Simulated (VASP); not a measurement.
# CaO (Immm) in VASP: single point with r2SCAN

Aim: the single point of CaO with r2SCAN.

Program: VASP 6.6.1. These are calculated values, not measurements. Logs are shortened: lines on timing, memory, paths and dates and some standing lists are left out, and cuts for length are marked.

## 1. The cell of the first run

It takes space group Immm (No. 71, orthorhombic). Conventional cell: a = 3.328 Å, b = 3.454 Å, c = 4.795 Å, α = 90.00°, β = 90.00°, γ = 90.00°. Within 3.5 Å of Ca (site symmetry mmm) lie 6 O at 2.40 Å and 12 Ca at 3.33 to 3.45 Å. O (site symmetry mmm) has 6 Ca at 2.40 Å and 12 O at 3.33 to 3.45 Å within 3.5 Å.

## 2. Single point, r2SCAN (shear xy strain +3.7%)

File POSCAR:

```
CaO
1.0
    0.0444745041      2.3975473901      2.3975473901
    2.3975473901      0.0444745041      2.3975473901
    2.4420218942      2.4420218942      0.0000000000
Ca O
1 1
Direct
    0.0000000000      0.0000000000      0.0000000000
    0.5000000000      0.5000000000      0.5000000000
```

File INCAR.step1:

```
  ALGO = Normal
  EDIFF = 1E-5
  ENCUT = 1480
  GGA = PE
  GGA_COMPAT = False
  ISMEAR = 0
  LASPH = True
  LCHARG = False
  LREAL = False
  LWAVE = True
  NBANDS = 15
  NELM = 120
  PREC = Accurate
  SIGMA = 0.01
```

File INCAR.step2:

```
  ALGO = Normal
  EDIFF = 1E-6
  ENCUT = 1480
  GGA_COMPAT = False
  ISIF = 2
  ISMEAR = 0
  ISTART = 1
  LASPH = True
  LCHARG = False
  LMIXTAU = True
  LREAL = False
  LWAVE = False
  METAGGA = R2SCAN
  NBANDS = 15
  NELM = 120
  PREC = Accurate
  SIGMA = 0.01
```

File KPOINTS:

```
k-points
0
Gamma
  10 10 10
```

Potentials or basis: VASP PAW PBE potentials, release 64 (Ca_sv, O_h).

Launch:

```bash
$ cat potpaw_PBE.64/Ca_sv/POTCAR potpaw_PBE.64/O_h/POTCAR > POTCAR
$ cp INCAR.step1 INCAR
$ mpirun -np 1 vasp_std > vasp.out
$ cp INCAR.step2 INCAR
$ mpirun -np 1 vasp_std > vasp.out
```

OUTCAR:

```text
EDIFF = 1E-6
   ENCUT = 1480
   ISIF = 2
   ISMEAR = 0
   ISTART = 1
   LASPH = True
   LREAL = False
   METAGGA = R2SCAN
   NELM = 120
   PREC = Accurate

 ion  position               nearest neighbor table
   1  0.000  0.000  0.000-
   2  0.500  0.500  0.500-

  LATTYP: Found a body centered orthorhombic cell.
 ALAT       =     3.3277475886
 B/A-ratio  =     1.0378012125
 C/A-ratio  =     1.4409430561

  Lattice vectors:

 A1 = (   2.3975473901,   0.0444745041,  -2.3975473901)
 A2 = (  -2.3975473901,  -0.0444745041,  -2.3975473901)
 A3 = (   0.0444745041,   2.3975473901,   2.3975473901)

Analysis of symmetry for initial positions (statically):
=====================================================================
 Subroutine PRICEL returns:
 Original cell was already a primitive cell.

 Routine SETGRP: Setting up the symmetry group for a
 body centered orthorhombic supercell.

 Subroutine GETGRP returns: Found  8 space group operations
 (whereof  8 operations were pure point group operations)
 out of a pool of  8 trial point group operations.

The static configuration has the point symmetry D_2h.

Analysis of symmetry for dynamics (positions and initial velocities):
=====================================================================
 Subroutine PRICEL returns:
 Original cell was already a primitive cell.

 Routine SETGRP: Setting up the symmetry group for a
 body centered orthorhombic supercell.

 Subroutine GETGRP returns: Found  8 space group operations
 (whereof  8 operations were pure point group operations)
 out of a pool of  8 trial point group operations.

The dynamic configuration has the point symmetry D_2h.

 Subroutine INISYM returns: Found  8 space group operations
 (whereof  8 operations are pure point group operations),
 and found     1 'primitive' translations

----------------------------------------------------------------------------------------

                                     Primitive cell

  volume of cell :      27.5538

  direct lattice vectors                    reciprocal lattice vectors
     0.044474504  2.397547390  2.397547390    -0.212488106  0.212488106  0.208546451
     2.397547390  0.044474504  2.397547390     0.212488106 -0.212488106  0.208546451
     2.442021894  2.442021894  0.000000000     0.204748369  0.204748369 -0.208546451

  length of vectors
[... 90 lines left out ...]
   POTIM  = 0.5000    time-step for ionic-motion
   TEBEG  =    0.0;   TEEND  =   0.0 temperature during run
   PSTRESS=    0.0 pullay stress
   NELECT =      16.0000    total number of electrons
   NUPDOWN=      -1.0000    fix difference up-down
   EMIN   =  10.00;   EMAX   =-10.00  energy-range for DOS
   EFERMI =   0.00;   METHOD = LEGACY
   ISMEAR =     0;   SIGMA  =   0.01  broadening in eV -4-tet -1-fermi 0-gaus
   EFERMI_NEDOS =   21; number of points for ismear=-14 and -15
   IALGO  =     38    algorithm
   IMIX   =      4    mixing-type and parameters
     AMIX     =   0.40;   BMIX     =  1.00
     AMIX_MAG =   1.60;   BMIX_MAG =  1.00
  volume/ion in A,a.u.               =      13.78        92.97
  Fermi-wavevector in a.u.,A,eV,Ry     =   1.365801  2.580990 25.380479  1.865413
  Thomas-Fermi vector in A             =   2.491998
   LORBIT       =      0    0 simple, 1 ext, 2 COOP (PROOUT), +10 PAW based schemes
   METAGGA = R2SCAN    functional components
   LHFCALC =     F    Hartree Fock is set to
   AEXX    =    0.0000 exact exchange contribution
   IVDW    =     0    specifies the selected vdW correction
   LEPSILON=     F    determine dielectric tensor
   LRPA    =     F    only Hartree local field effects (RPA)
 non-spin polarized calculation
 Gauss-broadening in eV      SIGMA  =   0.01
  energy-cutoff  :     1480.00
  volume of cell :       27.55
 maximum number of plane-waves:      3585
 NGX is ok and might be reduce to    48

 number of electron      16.0000000 magnetization

 Free energy of the ion-electron system (eV)
  ---------------------------------------------------
  ext. energy  EPLUGINS =         0.00000000
  ---------------------------------------------------
  free energy    TOTEN  =       -19.45755181 eV

  energy without entropy =      -19.45755181  energy(sigma->0) =      -19.45755181

 E-fermi :   2.4417     XC(G=0): -11.1164

 val. band max:        2.4033270367   @ k =   0.0000   0.0000   0.0000
 cond. band min:       6.5206950526   @ k =   0.5000   0.5000   0.0000
 fundamental gap:      4.1173680159
 Fermi energy:         2.4417223237

 k-point     1 :       0.0000    0.0000    0.0000
  band No.  band energies     occupation
      1     -36.6971      2.00000
      2     -16.5832      2.00000
      3     -16.5828      2.00000
      4     -16.5817      2.00000
      5     -14.1513      2.00000
      6       2.2774      2.00000
      7       2.3339      2.00000
      8       2.4033      2.00000
      9       7.8039      0.00000
     10       9.0182      0.00000
     11       9.2112      0.00000
     12       9.3985      0.00000
     13      10.8245      0.00000
     14      10.8282      0.00000
[... 401 lines left out ...]
      2     -17.2770      2.00000
      3     -16.7802      2.00000
      4     -16.7674      2.00000
      5     -13.5960      2.00000
      6       0.6701      2.00000
      7       1.7988      2.00000
      8       1.8582      2.00000
      9       7.2218      0.00000
     10      10.7802      0.00000
     11      11.8817      0.00000
     12      11.9636      0.00000
     13      12.0556      0.00000
     14      14.0601      0.00000
     15      19.1888      0.00000

 [... further k-points ...]

------------------------ aborting loop because EDIFF is reached ----------------------------------------

  FORCE on cell =-STRESS in cart. coord.  units (eV):
  Direction    XX          YY          ZZ          XY          YZ          ZX
  --------------------------------------------------------------------------------------
  -------------------------------------------------------------------------------------
  Total        0.1744406      0.1744406      0.1513031     -0.5009936      0.0000000      0.0000000
  in kB       10.1432214     10.1432214      8.7978471    -29.1313487      0.0000000      0.0000000
  external PRESSURE =       9.6947633 kB  Pullay stress =       0.0000000 kB

 VOLUME and BASIS-vectors are now :
 -----------------------------------------------------------------------------
  energy-cutoff  :     1480.00
  volume of cell :       27.55
      direct lattice vectors                 reciprocal lattice vectors
     0.044474504  2.397547390  2.397547390    -0.212488106  0.212488106  0.208546451
     2.397547390  0.044474504  2.397547390     0.212488106 -0.212488106  0.208546451
     2.442021894  2.442021894  0.000000000     0.204748369  0.204748369 -0.208546451

 POSITION                                       TOTAL-FORCE (eV/Angst)
 -----------------------------------------------------------------------------------
      0.00000      0.00000      0.00000        -0.000000      0.000000      0.000000
      2.44202      2.44202      2.39755         0.000000     -0.000000      0.000000
 -----------------------------------------------------------------------------------
    total drift:                               -0.000000     -0.000000     -0.000000

  FREE ENERGIE OF THE ION-ELECTRON SYSTEM (eV)
  ---------------------------------------------------
  free  energy   TOTEN  =       -19.4575518094 eV

  energy  without entropy=      -19.4575518094  energy(sigma->0) =      -19.45755181
```

OUTCAR.step1:

```text
EDIFF = 1E-5
   ENCUT = 1480
   GGA = PE
   ISMEAR = 0
   LASPH = True
[... 655 lines left out ...]
 -----------------------------------------------------------------------------------
      0.00000      0.00000      0.00000        -0.000000     -0.000000      0.000000
      2.44202      2.44202      2.39755         0.000000      0.000000      0.000000
 -----------------------------------------------------------------------------------
    total drift:                               -0.000000     -0.000000     -0.000000

  FREE ENERGIE OF THE ION-ELECTRON SYSTEM (eV)
  ---------------------------------------------------
  free  energy   TOTEN  =       -12.7959362919 eV

  energy  without entropy=      -12.7959362919  energy(sigma->0) =      -12.79593629
```

OSZICAR.step1:

```text
N       E                     dE             d eps       ncg     rms          rms(c)
DAV:   1     0.206581900634E+03    0.20658E+03   -0.15466E+04  5130   0.245E+03
DAV:   2     0.376490613507E+01   -0.20282E+03   -0.18630E+03  5999   0.438E+02
DAV:   3    -0.138698989911E+02   -0.17635E+02   -0.17111E+02  6418   0.109E+02
DAV:   4    -0.144890098102E+02   -0.61911E+00   -0.61796E+00  7319   0.189E+01
DAV:   5    -0.144960584341E+02   -0.70486E-02   -0.70462E-02  6379   0.208E+00    0.873E+00
DAV:   6    -0.128640821657E+02    0.16320E+01   -0.49100E+00  7011   0.220E+01    0.368E+00
DAV:   7    -0.127993490905E+02    0.64733E-01   -0.44475E-01  5712   0.738E+00    0.183E+00
DAV:   8    -0.127975626583E+02    0.17864E-02   -0.98243E-02  6873   0.356E+00    0.520E-01
DAV:   9    -0.127952438629E+02    0.23188E-02   -0.65244E-03  5558   0.717E-01    0.130E-01
DAV:  10    -0.127959597914E+02   -0.71593E-03   -0.93809E-04  6600   0.311E-01    0.467E-02
DAV:  11    -0.127959356030E+02    0.24188E-04   -0.62004E-05  7137   0.970E-02    0.869E-03
DAV:  12    -0.127959362919E+02   -0.68881E-06   -0.92855E-06  4953   0.348E-02
   1 F= -.12795936E+02 E0= -.12795936E+02  d E =-.557647E-56
```

Wall time 19 min (1 thread of Intel Xeon Platinum 8375C at 2.90GHz (Ice Lake), shared host); peak memory 0.63 GiB.

What came out:

```
Free energy            : -19.4576 eV
Pressure               : 1.0 GPa
Band gap on the k mesh : 4.12 eV (least direct gap 4.47 eV)
```

Levels at points of the mesh, in eV from the valence-band top:
| k point | band 6 | band 7 | band 8 | band 9 | band 10 | band 11 |
| --- | --- | --- | --- | --- | --- | --- |
| (0.00, 0.00, 0.00) | -0.13 | -0.07 | 0.00 | 5.40 | 6.61 | 6.81 |
| (0.50, 0.00, 0.00) | -2.69 | -1.41 | -1.27 | 7.67 | 8.96 | 9.20 |
| (0.50, 0.50, 0.00) | -1.36 | -0.52 | -0.35 | 4.12 | 8.75 | 9.61 |
| (0.00, 0.00, 0.50) | -2.69 | -1.28 | -1.14 | 7.59 | 8.84 | 9.07 |
| (0.50, 0.00, 0.50) | -1.36 | -0.44 | -0.44 | 4.12 | 8.73 | 9.59 |

Caveat: the cell differs from its parent crystal (shear xy strain +3.7%); the PAW data sets were made with another functional, which shifts forces and pressure a little.
